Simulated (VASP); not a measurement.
Write the native input for VASP 6.6.1 that does the following.

| Quantity | Value |
| --- | --- |
| Task | single point |
| Functional | r2SCAN |
| Potentials or basis | VASP PAW PBE potentials, release 64 (C) |
| Cutoff | 660 eV |
| k mesh | 11 × 11 × 4 |
| Occupations | fermi-dirac, width 0.1 eV |
| Spin | no spin polarisation |
| Dipole correction | no |
| Further INCAR settings | ALGO = Normal; EDIFF = 1e-06; NBANDS = 16 |

Crystal: C.

```xyz
4
Lattice="1.2280 -2.1271 0.0000 1.2280 2.1271 0.0000 0.0000 0.0000 7.1733" Properties=species:S:1:pos:R:3 pbc="T T T"
C     1.2280    1.7724    5.4025
C     1.2280   -0.3547    1.7708
C     1.2280   -1.7724    1.7708
C     1.2280    0.3547    5.4025
```

One way to write it, as run:

POSCAR

```
C
1.0
    1.2280479700     -2.1270618200      0.0000000000
    1.2280479700      2.1270618200      0.0000000000
    0.0000000000      0.0000000000      7.1732677600
C
4
Direct
    0.0833794600      0.9166205400      0.7531376000
    0.5833794600      0.4166205400      0.2468624000
    0.9166205400      0.0833794600      0.2468624000
    0.4166205400      0.5833794600      0.7531376000
```

INCAR.step1

```
PREC = Accurate
ENCUT = 660
ISMEAR = -1
SIGMA = 0.1
LREAL = False
LASPH = True
NELM = 120
NBANDS = 16
GGA = PE
ALGO = Normal
EDIFF = 1E-5
LWAVE = True
LCHARG = False
GGA_COMPAT = False
```

INCAR.step2

```
PREC = Accurate
ENCUT = 660
EDIFF = 1E-6
ISMEAR = -1
SIGMA = 0.1
LREAL = False
LASPH = True
NELM = 120
ALGO = Normal
ISIF = 2
LWAVE = False
LCHARG = True
METAGGA = R2SCAN
LMIXTAU = True
LELF = True
LVHAR = True
NBANDS = 16
ISTART = 1
GGA_COMPAT = False
```

KPOINTS

```
Automatic mesh
0
Gamma
  11 11 4
```

Potentials or basis: VASP PAW PBE potentials, release 64 (C).

Launch:

```sh
$ cat potpaw_PBE.64/C/POTCAR > POTCAR
$ cp INCAR.step1 INCAR
$ mpirun -np 1 vasp_std > vasp.out
$ cp INCAR.step2 INCAR
$ mpirun -np 1 vasp_std > vasp.out
```

Results of the run:

| Item | Value |
| --- | --- |
| Pressure | -0.1 GPa |
| Largest force | 0.041 eV/Å |

Caveat: the PAW data sets were made with another functional, which shifts forces and pressure a little.

Run time: 4.9 min on 1 thread of AMD EPYC 7R13 Processor (Zen 3) (shared host), peak memory 0.18 GiB.
